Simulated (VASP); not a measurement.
Here is a VASP 6.6.1 calculation.

File INCAR:

```
SYSTEM = Ta3Si3N
ALGO     = Normal         ! electronic algorithm
EDIFF    = 1E-6           ! SCF threshold, eV
ENCUT    = 600            ! plane-wave cutoff, eV
GGA      = PE             ! functional
GGA_COMPAT= .FALSE.      
ISIF     = 2              ! what is computed and relaxed
ISMEAR   = 0              ! smearing method
LASPH    = .TRUE.         ! aspherical terms in the spheres
LCHARG   = .FALSE.        ! write CHGCAR
LREAL    = .FALSE.        ! projectors in reciprocal space
LWAVE    = .FALSE.        ! write WAVECAR
NBANDS   = 34             ! bands
NELM     = 120            ! most SCF steps
PREC     = Accurate       ! precision mode
SIGMA    = 0.15           ! smearing width, eV
```

File KPOINTS:

```
k-points
0
G
  3 3 3
  0 0 0
```

The input POSCAR:

```
Ta3Si3N
1.0
    2.5116968246      1.4501288378      5.0091237618
   -2.5116968246      1.4501288378      5.0091237618
    0.0000000000     -2.9002576756      5.0091237618
Ta Si N
3 3 1
Direct
    0.1914339636      0.1914339636      0.1914339636
    0.8085660364      0.8085660364      0.8085660364
    0.0000000000      0.0000000000      0.0000000000
    0.5000000000      0.5000000000      0.0000000000
    0.0000000000      0.5000000000      0.5000000000
    0.5000000000      0.0000000000      0.5000000000
    0.5000000000      0.5000000000      0.5000000000
```

Potentials or basis: VASP PAW PBE potentials, release 64 (Ta_pv, Si, N).

The run is started by

```console
$ cat potpaw_PBE.64/Ta_pv/POTCAR potpaw_PBE.64/Si/POTCAR potpaw_PBE.64/N/POTCAR > POTCAR
$ mpirun -np 1 vasp_std > vasp.out
```

Problem. What does it give for the pressure?

Solution. 0.0 GPa.

Problem. Predict the band gap on the k mesh.

Solution. Zero (bands 25 and 26 overlap by 0.27 eV).

Problem. Predict the largest force.

Solution. 0.009 eV/Å.

Forces on the atoms (eV/Å):
```
Ta   0.000  0.000 -0.009
Ta   0.000  0.000  0.009
Ta   0.000  0.000  0.000
Si   0.000  0.000  0.000
Si   0.000  0.000  0.000
Si   0.000  0.000  0.000
N    0.000  0.000  0.000
```

Caveat: the k points lie up to 0.50 Å⁻¹ apart; spin-orbit coupling is left out, which moves the levels of the heavy elements.

The PBE single point behind this (7 atoms in its input) took 51 s on one MPI rank of Intel Xeon (Emerald Rapids). The host was shared with other jobs, which can slow a run.
